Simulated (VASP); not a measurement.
SnTeSe: single point with PBE+D3(BJ)

The system is SnTeSe, a slab with vacuum.

```
CELL_PARAMETERS angstrom
3.93462 0.00000 0.00000
-1.96731 3.40748 0.00000
0.00000 0.00000 24.34654
ATOMIC_POSITIONS crystal
Sn 0.00000 0.00000 0.52529
Se 0.33333 0.66667 0.46098
Te 0.66667 0.33333 0.60159
```

* Program: VASP 6.6.1
* Task: single point
* Functional: PBE
* Dispersion: D3(BJ)
* Potentials or basis: VASP PAW PBE potentials, release 64 (Sn_d, Se, Te)
* Cutoff: 400 eV
* k mesh: 9 × 9 × 1
* Occupations: gaussian, width 0.1 eV
* Spin: no spin polarisation

```json
{
  "Largest force": "0.091 eV/Å",
  "Band gap on the k mesh": "zero (band 13 reaches -2.22 eV, above the bottom of band 14 at -2.45 eV)",
  "Dispersion energy per atom": "-0.274 eV"
}
```

Forces on the atoms (eV/Å):
```
Sn   0.000  0.000 -0.084
Se   0.000  0.000 -0.007
Te   0.000  0.000  0.091
```

Levels at points of the mesh, in eV from the Fermi level:
```csv
k point,band 11,band 12,band 13,band 14,band 15,band 16
"(0.00, 0.00, 0.00)",-1.18,0.12,0.12,0.73,2.81,3.63
```

Run time: 77 s on 1 thread of Intel(R) Xeon(R) Platinum 8559C (Emerald Rapids), with other jobs on the host, peak memory 0.37 GiB.

Caveat: spin-orbit coupling is left out, which moves the levels of the heavy elements.
